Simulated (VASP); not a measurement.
# YCrF6 (P1) in VASP: single point with PBE+U

Aim: the single point of YCrF6 with PBE+U.

All numbers are computed with VASP 6.6.1; they aren't measurements. Logs are shortened: lines on timing, memory, paths and dates and some standing lists are left out, and cuts for length are marked.

### 1 The cell of the first run

The typed cell holds 8 atoms: a = 4.653 Å, b = 4.641 Å, c = 4.649 Å, α = 98.18°, β = 98.28°, γ = 98.00°.

### 2 Single point, PBE+U

Input file INCAR:

```
PREC = Accurate
ENCUT = 600
EDIFF = 1E-6
ISMEAR = 1
SIGMA = 0.2393
LREAL = F
LASPH = T
NELM = 200
ALGO = Normal
ISIF = 2
LWAVE = F
LCHARG = T
LMAXMIX = 4
LDAU = T
LDAUTYPE = 2
LDAUL = -1 -1 2
LDAUU = 0 0 3.69
LDAUJ = 0 0 0
LDAUPRINT = 1
GGA = PE
LELF = T
LVHAR = T
NBANDS = 42
GGA_COMPAT = F
```

Input file KPOINTS:

```
Automatic mesh
0
Gamma
  4 4 4
  0.5 0.5 0.5
```

Input file POSCAR:

```
YCrF6
1.0
    3.5110950000      2.0361270000      2.2751480000
   -3.5031280000      2.0276740000      2.2703530000
   -0.0033370000     -4.0585580000      2.2680460000
Y F Cr
1 6 1
Direct
    0.4917650000      0.5003240000      0.5082240000
    0.2639200000      0.8913500000      0.2588080000
    0.2612800000      0.2714660000      0.8936770000
    0.8916540000      0.2695170000      0.2636520000
    0.7481440000      0.1158060000      0.7255000000
    0.1122960000      0.7487920000      0.7403680000
    0.7458240000      0.7270250000      0.1131390000
    0.9978490000      0.0084100000      0.9975150000
```

Potentials or basis: VASP PAW PBE potentials, release 64 (Y_sv, F, Cr_pv).

Launch:

```bash
$ cat potpaw_PBE.64/Y_sv/POTCAR potpaw_PBE.64/F/POTCAR potpaw_PBE.64/Cr_pv/POTCAR > POTCAR
$ mpirun -np 1 vasp_std > vasp.out
```

OUTCAR:

```text
PREC = Accurate
   ENCUT = 600
   EDIFF = 1E-6
   ISMEAR = 1
   LREAL = F
   LASPH = T
   NELM = 200
   ISIF = 2
   GGA = PE

 ion  position               nearest neighbor table
   1  0.492  0.500  0.508-   3 2.50   6 2.52   5 2.53   2 2.56   7 2.59   4 2.59   4 2.85   7 2.88
                             2 2.89   3 2.89   5 2.91   6 2.94   8 3.40   8 3.42
   2  0.264  0.891  0.259-   8 1.80   1 2.56   1 2.89
   3  0.261  0.271  0.894-   8 1.77   1 2.50   1 2.89
   4  0.892  0.270  0.264-   8 1.78   1 2.59   1 2.85
   5  0.748  0.116  0.725-   8 1.76   1 2.53   1 2.91
   6  0.112  0.749  0.740-   8 1.77   1 2.52   1 2.94
   7  0.746  0.727  0.113-   8 1.82   1 2.59   1 2.88
   8  0.998  0.008  0.998-   5 1.76   6 1.77   3 1.77   4 1.78   2 1.80   7 1.82   1 3.40   1 3.42

  LATTYP: Found a triclinic cell.
 ALAT       =     4.6408911191
 B/A-ratio  =     1.5127995547
 C/A-ratio  =     1.4681556657
 COS(alpha) =     0.0006569285
 COS(beta)  =     0.4890292744
 COS(gamma) =     0.7552017953

  Lattice vectors:

 A1 = (   3.5031280000,  -2.0276740000,  -2.2703530000)
 A2 = (   3.4997910000,  -6.0862320000,  -0.0023070000)
 A3 = (  -0.0046300000,  -0.0052430000,  -6.8135470000)

Analysis of symmetry for initial positions (statically):
=====================================================================
 Subroutine PRICEL returns:
 Original cell was already a primitive cell.

 Routine SETGRP: Setting up the symmetry group for a
 triclinic supercell.

 Subroutine GETGRP returns: Found  1 space group operations
 (whereof  1 operations were pure point group operations)
 out of a pool of  2 trial point group operations.

The static configuration has the point symmetry C_1 .

Analysis of symmetry for dynamics (positions and initial velocities):
=====================================================================
 Subroutine PRICEL returns:
 Original cell was already a primitive cell.

 Routine SETGRP: Setting up the symmetry group for a
 triclinic supercell.

 Subroutine GETGRP returns: Found  1 space group operations
 (whereof  1 operations were pure point group operations)
 out of a pool of  2 trial point group operations.

The dynamic configuration has the point symmetry C_1 .

 Subroutine INISYM returns: Found  1 space group operations
 (whereof  1 operations are pure point group operations),
 and found     1 'primitive' translations

----------------------------------------------------------------------------------------

                                     Primitive cell

  volume of cell :      97.0243

  direct lattice vectors                    reciprocal lattice vectors
     3.511095000  2.036127000  2.275148000     0.142368652  0.081811259  0.146606738
    -3.503128000  2.027674000  2.270353000    -0.142766826  0.082153832  0.146800232
    -0.003337000 -4.058558000  2.268046000     0.000097590 -0.164304834  0.146892800

  length of vectors
     4.652945270  4.640891119  4.649294230     0.220125988  0.220639812  0.220394153

  position of ions in fractional coordinates (direct lattice)
     0.491765000  0.500324000  0.508224000
     0.263920000  0.891350000  0.258808000
     0.261280000  0.271466000  0.893677000
     0.891654000  0.269517000  0.263652000
     0.748144000  0.115806000  0.725500000
     0.112296000  0.748792000  0.740368000
     0.745824000  0.727025000  0.113139000
     0.997849000  0.008410000  0.997515000

  ion indices of the primitive-cell ions
   primitive index   ion index
                 1           1
                 2           2
                 3           3
                 4           4
                 5           5
                 6           6
                 7           7
                 8           8
[... 67 lines left out ...]
   LNONCOLLINEAR =      F non collinear calculations
   LSORBIT =      F    spin-orbit coupling
   LASPH  =      T    aspherical Exc in radial PAW
   ENCUT  =  600.0 eV  44.10 Ry    6.64 a.u.   9.29  9.27  9.29*2*pi/ulx,y,z
   NELM   =    200;   NELMIN=  2; NELMDL= -5     # of ELM steps
   EDIFF  = 0.1E-05   stopping-criterion for ELM
   LREAL  =      F    real-space projection
   EDIFFG = 0.1E-04   stopping-criterion for IOM
   NSW    =      0    number of steps for IOM
   IBRION =     -1    ionic relax: 0-MD 1-quasi-New 2-CG
   NFREE  =      0    steps in history (QN), initial steepest desc. (CG)
   ISIF   =      2    stress and relaxation
   ISYM   =      2    0-nonsym 1-usesym 2-fastsym
   POTIM  = 0.5000    time-step for ionic-motion
   TEBEG  =    0.0;   TEEND  =   0.0 temperature during run
   PSTRESS=    0.0 pullay stress
   NELECT =      65.0000    total number of electrons
   NUPDOWN=      -1.0000    fix difference up-down
   EMIN   =  10.00;   EMAX   =-10.00  energy-range for DOS
   EFERMI =   0.00;   METHOD = LEGACY
   ISMEAR =     1;   SIGMA  =   0.24  broadening in eV -4-tet -1-fermi 0-gaus
   EFERMI_NEDOS =   21; number of points for ismear=-14 and -15
   IALGO  =     38    algorithm
   IMIX   =      4    mixing-type and parameters
     AMIX     =   0.40;   BMIX     =  1.00
     AMIX_MAG =   1.60;   BMIX_MAG =  1.00
  volume/ion in A,a.u.               =      12.13        81.84
  Fermi-wavevector in a.u.,A,eV,Ry     =   1.432471  2.706977 27.918784  2.051973
  Thomas-Fermi vector in A             =   2.552095
   LORBIT       =      0    0 simple, 1 ext, 2 COOP (PROOUT), +10 PAW based schemes
 LDA+U is selected, type is set to LDAUTYPE =  2
   angular momentum for each species LDAUL =    -1   -1    2
   U (eV)           for each species LDAUU =   0.0  0.0  3.7
   J (eV)           for each species LDAUJ =   0.0  0.0  0.0
   GGA     = PE    functional components
   LHFCALC =     F    Hartree Fock is set to
   AEXX    =    0.0000 exact exchange contribution
   IVDW    =     0    specifies the selected vdW correction
   LEPSILON=     F    determine dielectric tensor
   LRPA    =     F    only Hartree local field effects (RPA)
 non-spin polarized calculation
 Methfessel and Paxton  Order N= 1 SIGMA  =   0.24
  energy-cutoff  :      600.00
  volume of cell :       97.02
 maximum number of plane-waves:      3256
 NGX is ok and might be reduce to    40
   NGX = 19   NGY = 19   NGZ = 19

atom =   8  type =  3  l = 2

 onsite density matrix

spin component  1

  0.4840  0.0565  0.0017  0.0593  0.1060
  0.0565  0.2317 -0.0444  0.0370 -0.0681
  0.0017 -0.0444  0.9282 -0.0341  0.0049
  0.0593  0.0370 -0.0341  0.3133  0.0535
  0.1060 -0.0681  0.0049  0.0535  0.2255

spin component  2

  0.4840  0.0565  0.0017  0.0593  0.1060
  0.0565  0.2317 -0.0444  0.0370 -0.0681
  0.0017 -0.0444  0.9282 -0.0341  0.0049
  0.0593  0.0370 -0.0341  0.3133  0.0535
  0.1060 -0.0681  0.0049  0.0535  0.2255

 occupancies and eigenvectors

  o =  0.1124  v = -0.2613  0.6086  0.0201 -0.2219  0.7153  0.0000  0.0000  0.0000  0.0000  0.0000      0.0000  0.0000  0.0000  0.0000  0.0000  0.0000  0.0000  0.0000  0.0000  0.0000
  o =  0.1124  v =  0.0000  0.0000  0.0000  0.0000  0.0000 -0.2613  0.6086  0.0201 -0.2219  0.7153      0.0000  0.0000  0.0000  0.0000  0.0000  0.0000  0.0000  0.0000  0.0000  0.0000
  o =  0.2909  v = -0.1288 -0.7692 -0.0557  0.0420  0.6219  0.0000  0.0000  0.0000  0.0000  0.0000      0.0000  0.0000  0.0000  0.0000  0.0000  0.0000  0.0000  0.0000  0.0000  0.0000
  o =  0.2909  v =  0.0000  0.0000  0.0000  0.0000  0.0000 -0.1288 -0.7692 -0.0557  0.0420  0.6219      0.0000  0.0000  0.0000  0.0000  0.0000  0.0000  0.0000  0.0000  0.0000  0.0000
  o =  0.2961  v =  0.0000  0.0000  0.0000  0.0000  0.0000  0.3544 -0.1366 -0.0601 -0.9223 -0.0387      0.0000  0.0000  0.0000  0.0000  0.0000  0.0000  0.0000  0.0000  0.0000  0.0000
  o =  0.2961  v =  0.3544 -0.1366 -0.0601 -0.9223 -0.0387  0.0000  0.0000  0.0000  0.0000  0.0000      0.0000  0.0000  0.0000  0.0000  0.0000  0.0000  0.0000  0.0000  0.0000  0.0000
  o =  0.5500  v =  0.0000  0.0000  0.0000  0.0000  0.0000  0.8885  0.1211  0.0339  0.3080  0.3161      0.0000  0.0000  0.0000  0.0000  0.0000  0.0000  0.0000  0.0000  0.0000  0.0000
  o =  0.5500  v =  0.8885  0.1211  0.0339  0.3080  0.3161  0.0000  0.0000  0.0000  0.0000  0.0000      0.0000  0.0000  0.0000  0.0000  0.0000  0.0000  0.0000  0.0000  0.0000  0.0000
  o =  0.9333  v = -0.0108 -0.0677  0.9959 -0.0593  0.0073  0.0000  0.0000  0.0000  0.0000  0.0000      0.0000  0.0000  0.0000  0.0000  0.0000  0.0000  0.0000  0.0000  0.0000  0.0000
  o =  0.9333  v =  0.0000  0.0000  0.0000  0.0000  0.0000 -0.0108 -0.0677  0.9959 -0.0593  0.0073      0.0000  0.0000  0.0000  0.0000  0.0000  0.0000  0.0000  0.0000  0.0000  0.0000

 number of electron      64.9999989 magnetization

 Free energy of the ion-electron system (eV)
  ---------------------------------------------------
  ext. energy  EPLUGINS =         0.00000000
  ---------------------------------------------------
  free energy    TOTEN  =       -44.94305299 eV

  energy without entropy =      -44.89353282  energy(sigma->0) =      -44.92654626

 E-fermi :   4.5331     XC(G=0): -10.2158

 val. band max:        4.5318110652   @ k =  -0.3750  -0.1250   0.3750
 cond. band min:       4.5389319001   @ k =   0.1250   0.3750   0.3750
 fundamental gap:      0.0071208349
 Fermi energy:         4.5331113696

 k-point     1 :       0.1250    0.1250    0.1250
  band No.  band energies     occupation
      1     -41.5755      2.00000
      2     -40.3895      2.00000
      3     -40.2568      2.00000
      4     -39.1306      2.00000
      5     -21.6239      2.00000
      6     -21.4957      2.00000
[... 1069 lines left out ...]
     41       8.5199     -0.00000
     42      10.0373      0.00000

 [... further k-points ...]

------------------------ aborting loop because EDIFF is reached ----------------------------------------

  FORCE on cell =-STRESS in cart. coord.  units (eV):
  Direction    XX          YY          ZZ          XY          YZ          ZX
  --------------------------------------------------------------------------------------
  -------------------------------------------------------------------------------------
  Total        6.2946143      5.3127637      8.2284805     -0.0867752     -0.2908710     -0.1520162
  in kB      103.9439548     87.7305015    135.8781910     -1.4329318     -4.8031988     -2.5102680
  external PRESSURE =     109.1842157 kB  Pullay stress =       0.0000000 kB

 VOLUME and BASIS-vectors are now :
 -----------------------------------------------------------------------------
  energy-cutoff  :      600.00
  volume of cell :       97.02
      direct lattice vectors                 reciprocal lattice vectors
     3.511095000  2.036127000  2.275148000     0.142368652  0.081811259  0.146606738
    -3.503128000  2.027674000  2.270353000    -0.142766826  0.082153832  0.146800232
    -0.003337000 -4.058558000  2.268046000     0.000097590 -0.164304834  0.146892800

 POSITION                                       TOTAL-FORCE (eV/Angst)
 -----------------------------------------------------------------------------------
     -0.02776     -0.04687      3.40743        -0.072007     -0.000047     -0.034648
     -2.19673      1.29435      3.21112         2.350029     -1.359644      2.697888
     -0.03658     -2.54460      3.23767         0.124221      3.440846      2.925482
      2.18565      1.29197      3.23852        -2.296527     -1.472413      2.403347
      2.21870     -1.18635      3.61053        -3.169368      1.413279     -2.872897
     -2.23130     -1.25787      3.63470         2.986162      1.727003     -2.815667
      0.07142      2.53358      3.60407        -0.376978     -2.164217     -2.318805
      3.47075     -1.99967      4.55176         0.454467     -1.584807      0.015301
 -----------------------------------------------------------------------------------
    total drift:                                0.000235     -0.000356     -0.000444

  FREE ENERGIE OF THE ION-ELECTRON SYSTEM (eV)
  ---------------------------------------------------
  free  energy   TOTEN  =       -44.9430529855 eV

  energy  without entropy=      -44.8935328166  energy(sigma->0) =      -44.92654626
```

It took 9.3 min on 1 thread of Intel Xeon 8259CL, shared host; peak memory 0.35 GiB.

What came out:

```
Free energy            : -44.9431 eV
Pressure               : 10.9 GPa
Largest force          : 4.518 eV/Å
Band gap on the k mesh : zero (an odd number of electrons rules out a gap without spin polarisation)
```

Forces on the atoms (eV/Å):
```
Y   -0.072  0.000 -0.035
F    2.350 -1.360  2.698
F    0.124  3.441  2.925
F   -2.297 -1.472  2.403
F   -3.169  1.413 -2.873
F    2.986  1.727 -2.816
F   -0.377 -2.164 -2.319
Cr   0.454 -1.585  0.015
```

Levels at points of the mesh, in eV from the Fermi level:
```
           k point  band 30  band 31  band 32  band 33  band 34  band 35  band 36  band 37
(0.12, 0.12, 0.12)    -4.99    -4.34    -0.98    -0.15     0.74     1.41     1.44     1.55
```

Eigenvalues of the final occupation matrices:
```tsv
site	spin	trace	eigenvalues
site 8 d	1	2.18	0.11 0.29 0.30 0.55 0.93
site 8 d	2	2.18	0.11 0.29 0.30 0.55 0.93
```

Caveat: the cell stands under pressure; an odd number of electrons without spin polarisation forces a metal; a magnetic or distorted state may lie lower; the run has no spin polarisation; U without spin polarisation on a metal has little footing. Spin polarisation is off, so any magnetic state and its effect on volume and gap are missing.
